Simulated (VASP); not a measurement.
Set up this calculation in VASP 6.6.1, as the native input.

```yaml
Task: single point
Functional: PBE
Potentials_or_basis: VASP PAW PBE potentials, release 64 (Ho_3, O), 4f in core
Cutoff: 600 eV
k_mesh: 14 × 14 × 12
Occupations: gaussian, width 0.1 eV
Spin: no spin polarisation
Dipole_correction: no
Mended: yes
Further_INCAR_settings: ALGO = Normal; EDIFF = 1e-06; NBANDS = 22
```

The structure of HoO3 lies in POSCAR:

```
HoO3
1.0
    3.3219149451      0.0000000000      0.0000000000
    0.0000000000      3.3219149451      0.0000000000
    0.0000000000      0.0000000000      4.3579963102
Ho O
1 3
Direct
    0.0000000000      0.0000000000      0.5000000000
    0.5000000000      0.5000000000      0.0000000000
    0.0000000000      0.0000000000      0.0000000000
    0.5000000000      0.5000000000      0.5000000000
```

The cell was built from a structure type or drawn by symmetry, and may not be a known phase.

The input as run:

INCAR

```
SYSTEM = HoO3
PREC = Accurate
ENCUT = 600
EDIFF = 1E-6
ISMEAR = 0
SIGMA = 0.1
LREAL = .False.
LASPH = .True.
NELM = 200
ALGO = Normal
ISIF = 2
LWAVE = .False.
LCHARG = .True.
GGA = PE
LELF = .True.
LVHAR = .True.
NBANDS = 22
GGA_COMPAT = .False.
LMAXMIX = 6
```

KPOINTS

```
Automatic mesh
0
Gamma
  14 14 12
  0 0 0
```

Potentials or basis: VASP PAW PBE potentials, release 64 (Ho_3, O), 4f in core.

Run with:

```sh
$ cat potpaw_PBE.64/Ho_3/POTCAR potpaw_PBE.64/O/POTCAR > POTCAR
$ mpirun -np 1 vasp_std > vasp.out
```

It gave:

```yaml
Pressure: 0.7 GPa
Band_gap_on_the_k_mesh: zero (an odd number of electrons rules out a gap without spin polarisation)
```

Caveat: spin-orbit coupling is left out, which moves the levels of the heavy elements; the 4f electrons are frozen in the core, so they carry no moment and show no levels; an odd number of electrons without spin polarisation forces a metal; a magnetic or distorted state may lie lower; the run has no spin polarisation.

It took 2.8 min on 1 thread of Intel(R) Xeon(R) 6975P-C (Granite Rapids) (shared host), peak memory 0.4 GiB.
